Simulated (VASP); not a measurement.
Set up this calculation in VASP 6.6.1, as the native input.

- Task: single point
- Functional: PBEsol
- Potentials or basis: VASP PAW PBE potentials, release 64 (Sr_sv, Ti_sv, O)
- Cutoff: 520 eV
- k mesh: 6 × 6 × 6
- Occupations: gaussian, width 0.05 eV
- Spin: no spin polarisation
- Hubbard terms: Ti d U = 4.0 eV
- Dipole correction: no
- Further INCAR settings: ALGO = Normal; EDIFF = 1e-06; NBANDS = 51

The structure of SrTiO3 lies in POSCAR:

```
SrTiO3
1.0
   -2.7555000000      2.7555000000      3.8980000000
    2.7555000000     -2.7555000000      3.8980000000
    2.7555000000      2.7555000000     -3.8980000000
Sr Ti O
2 2 6
Direct
    0.7500000000      0.2500000000      0.5000000000
    0.2500000000      0.7500000000      0.5000000000
    0.0000000000      0.0000000000      0.0000000000
    0.5000000000      0.5000000000      0.0000000000
    0.2500000000      0.2500000000      0.0000000000
    0.7500000000      0.7500000000      0.0000000000
    0.7451000000      0.2451000000      0.9902000000
    0.2451000000      0.2549000000      0.5000000000
    0.2549000000      0.7549000000      0.0098000000
    0.7549000000      0.7451000000      0.5000000000
```

These files were run (other wordings do the same):

INCAR

```
PREC = Accurate
ENCUT = 520
EDIFF = 1E-6
ISMEAR = 0
SIGMA = 0.05
LREAL = F
LASPH = T
NELM = 150
ALGO = Normal
ISIF = 2
LWAVE = F
LCHARG = F
LMAXMIX = 4
LDAU = T
LDAUTYPE = 2
LDAUL = -1 2 -1
LDAUU = 0 4 0
LDAUJ = 0 0 0
LDAUPRINT = 1
GGA = PS
NBANDS = 51
```

KPOINTS

```
Automatic mesh
0
Gamma
  6 6 6
```

Potentials or basis: VASP PAW PBE potentials, release 64 (Sr_sv, Ti_sv, O).

Command:

```sh
$ cat potpaw_PBE.64/Sr_sv/POTCAR potpaw_PBE.64/Ti_sv/POTCAR potpaw_PBE.64/O/POTCAR > POTCAR
$ mpirun -np 1 vasp_std > vasp.out
```

Results of the run:

The pressure is 3.8 GPa. The largest force is 0.026 eV/Å and the band gap on the k mesh is 2.34 eV.

Caveat: the cell stands under pressure; the PAW data sets were made with another functional, which shifts forces and pressure a little.

Wall time 3.5 min on 1 thread of Intel(R) Xeon(R) Platinum 8488C (Sapphire Rapids) (shared host), peak memory 0.34 GiB.
